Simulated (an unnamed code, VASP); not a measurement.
Two plane-wave programs on IrRu14

```
Ru Ir
1.0
     4.07944    2.35526    0.00000
    -4.07944    2.35526    0.00000
     0.00000    0.00000   20.59361
Ru Ir
14 1
Direct
  0.33333 0.33333 0.29467
  0.66667 0.00000 0.29437
  0.00000 0.66667 0.29437
  0.33333 0.00007 0.39482
  0.66660 0.66660 0.39482
  0.00007 0.33333 0.39482
  0.33333 0.33333 0.50006
  0.66667 0.00000 0.49996
  0.00000 0.66667 0.49996
  0.33333 0.99833 0.60452
  0.66834 0.66834 0.60452
  0.99833 0.33333 0.60452
  0.66667 0.00000 0.70600
  0.00000 0.66667 0.70600
  0.33333 0.33333 0.70659
```

Alike in both runs: functional PBE; k mesh 6 × 6 × 1; occupations methfessel-paxton of order 1, width 0.1 eV; no spin polarisation.

The unnamed code relaxed the structure, and its values are those at the end. VASP's run is a single point on that final structure, the one shown.

|  | VASP | unnamed code |
| --- | --- | --- |
| version | VASP 6.6.1 | unnamed code |
| potentials or method | VASP PAW PBE potentials, release 64 (Ru_pv, Ir) | scalar-relativistic, plane waves, PAW |
| plane-wave cutoff (eV) | 400 | 600 |
| valence electrons in the cell | 205 | 241 |

The unnamed code gave:

| Property | Result |
| --- | --- |
| gap on the k mesh at the Fermi level (eV) | none |
| rms of the force components (eV/Å) | 0.010 |

Estimate VASP's values.

gap on the k mesh at the Fermi level (eV): none; rms of the force components (eV/Å): 0.016.

A gap of «none» marks a metal or a gap that the smearing closes. The functional is the same, so the differences come from potentials, cutoffs and numerics. VASP's potentials hold 205 valence electrons a cell and the unnamed code's 241, so a difference there can come from the potentials and not from the codes. The unnamed code's warnings: structure snapped to symmetry, vacuum density over bound.

Spin-orbit coupling is off throughout.

Run times:

|  | unnamed code | VASP |
| --- | --- | --- |
| wall time | 22 s | not given |
| run on | 4 threads | 1 core |
| processor | AMD EPYC 9R45 (Zen 5) | Intel Xeon 8259CL |
| launch command | `dft run input.yaml --threads 4 --pin off --max-ram 12288MiB --backend cpu --events-out ev --progress --plain --runs-dir out` | `mpirun -np 1 vasp_std > vasp.out` |

Each time is that of a single run on a host shared with other jobs, which can slow it. The unnamed code's time covers its whole relaxation, of 4 steps. The unnamed code was a development build. These times show the scale of the cost.
